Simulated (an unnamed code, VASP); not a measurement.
**Ca in VASP and in the unnamed code**

```
CELL_PARAMETERS angstrom
3.98000 0.00000 0.00000
-1.99000 3.44678 0.00000
0.00000 0.00000 6.52000
ATOMIC_POSITIONS crystal
Ca 0.33333 0.66667 0.25000
Ca 0.66667 0.33333 0.75000
```

Alike in both runs: task single point; functional PBEsol; k mesh 12 × 12 × 8; occupations gaussian, width 0.1 eV; no spin polarisation.

|  | VASP | unnamed code |
| --- | --- | --- |
| version | VASP 6.6.1 | unnamed code |
| potentials or method | VASP PAW PBE potentials, release 64 (Ca_sv) | scalar-relativistic, plane waves, PAW |
| plane-wave cutoff (eV) | 520 | 420 |
| valence electrons in the cell | 20 | 20 |

|  | VASP | unnamed code | unnamed code less VASP |
| --- | --- | --- | --- |
| gap on the k mesh at the Fermi level (eV) | none | none | - |
| pressure (GPa) | -1.4 | -1.4 | 0.00 |

VASP's potentials were made for PBE, not for PBEsol. A gap of «none» marks a metal or a gap that the smearing closes.

Run times:

|  | VASP | unnamed code |
| --- | --- | --- |
| wall time | not given | 6.1 s |
| run on | 1 core | 1 thread |
| processor | Intel Xeon 6975P-C (Granite Rapids) | Arm Neoverse V2 |
| launch command | `mpirun -np 1 vasp_std > vasp.out` | `dft run input.yaml --threads 1 --pin off --max-ram 2560MiB --backend cpu --events-out ev --progress --plain --runs-dir out` |

Each time is that of a single run on a host shared with other jobs, which can slow it. A run may also have computed things that aren't shown. The unnamed code was a development build.
